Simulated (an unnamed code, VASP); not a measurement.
**GaAsSe2: VASP beside the unnamed code**

```
Ga As Se
1.0
     2.95183    0.00000    0.00000
    -1.47591    2.55636    0.00000
     0.00000    0.00000   11.10867
Ga As Se
1 1 2
Direct
  0.00000 0.00000 0.00000
  0.00000 0.00000 0.50000
  0.00000 0.00000 0.25289
  0.00000 0.00000 0.74711
```

Alike in both runs: functional PBE; k mesh 18 × 18 × 4; occupations gaussian, width 0.1 eV; no spin polarisation.

The unnamed code relaxed the structure, and its values are those at the end. VASP's run is a single point on that final structure, the one shown.

|  | VASP | unnamed code |
| --- | --- | --- |
| version | VASP 6.6.1 | unnamed code |
| potentials or method | VASP PAW PBE potentials, release 64 (Ga_d, As, Se) | scalar-relativistic, plane waves, PAW |
| plane-wave cutoff (eV) | 520 | 420 |
| valence electrons in the cell | 30 | 60 |

```tsv
	VASP	unnamed code	unnamed code less VASP
gap on the k mesh at the Fermi level (eV)	none	none	-
pressure (GPa)	0.1	0.0	-0.04
```

A gap of «none» marks a metal or a gap that the smearing closes. VASP's potentials hold 30 valence electrons a cell and the unnamed code's 60, so a difference there can come from the potentials and not from the codes.

Cost of the runs:

|  | VASP | unnamed code |
| --- | --- | --- |
| wall time | not given | 71 s |
| run on | 1 core | 1 thread |
| processor | Intel Xeon 6975P-C (Granite Rapids) | Intel Xeon Platinum 8488C (Sapphire Rapids) |
| launch command | `mpirun -np 1 vasp_std > vasp.out` | `dft run input.yaml --threads 1 --pin off --max-ram 2560MiB --backend cpu --events-out ev --progress --plain --runs-dir out` |

Each time is that of a single run on a shared host, so it is rough. The unnamed code's time covers its whole relaxation, of 5 steps. The unnamed code was a development build. These times show the scale of the cost.
